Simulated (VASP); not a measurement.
Ir4O: single point with PBE

Ir4O, a slab with vacuum:

```
Ir O
1.0
     2.73676    0.00000    0.00000
     0.00000    3.87036    0.00000
     0.00000    0.00000   19.45994
Ir O
4 1
Direct
  0.50000 0.50000 0.20555
  0.00000 0.00000 0.27587
  0.50000 0.50000 0.34543
  0.00000 0.00000 0.40904
  0.33333 0.25000 0.47342
```

```json
{
  "Program": "VASP 6.6.1",
  "Task": "single point",
  "Functional": "PBE",
  "Potentials or basis": "VASP PAW PBE potentials, release 64 (Ir, O)",
  "Cutoff": "520 eV",
  "k mesh": "10 × 7 × 1",
  "Occupations": "gaussian, width 0.1 eV",
  "Spin": "no spin polarisation"
}
```

```yaml
Largest_force: 1.569 eV/Å
Band_gap_on_the_k_mesh: zero (bands 21 and 22 overlap by 0.90 eV)
```

Forces in eV/Å, atoms in the order of the input:
```
Ir   0.020 -0.055  1.103
Ir  -0.338 -0.526 -1.439
Ir   0.192  0.749 -0.996
Ir  -0.783  0.510  1.015
O    0.909 -0.678  0.317
```

Levels at points of the mesh, in eV from the Fermi level:
| k point | band 18 | band 19 | band 20 | band 21 | band 22 | band 23 | band 24 | band 25 |
| --- | --- | --- | --- | --- | --- | --- | --- | --- |
| (0.00, 0.00, 0.00) | -1.36 | -1.21 | -0.80 | -0.44 | -0.20 | 0.05 | 0.34 | 0.82 |
| (0.50, 0.00, 0.00) | -0.21 | 0.21 | 0.45 | 0.66 | 0.80 | 1.06 | 1.67 | 2.57 |

Run time: 3.1 min on 1 thread of AMD EPYC 9R45 96-Core Processor (Zen 5) (shared host), peak memory 0.36 GiB.

Caveat: spin-orbit coupling is left out, which moves the levels of the heavy elements.
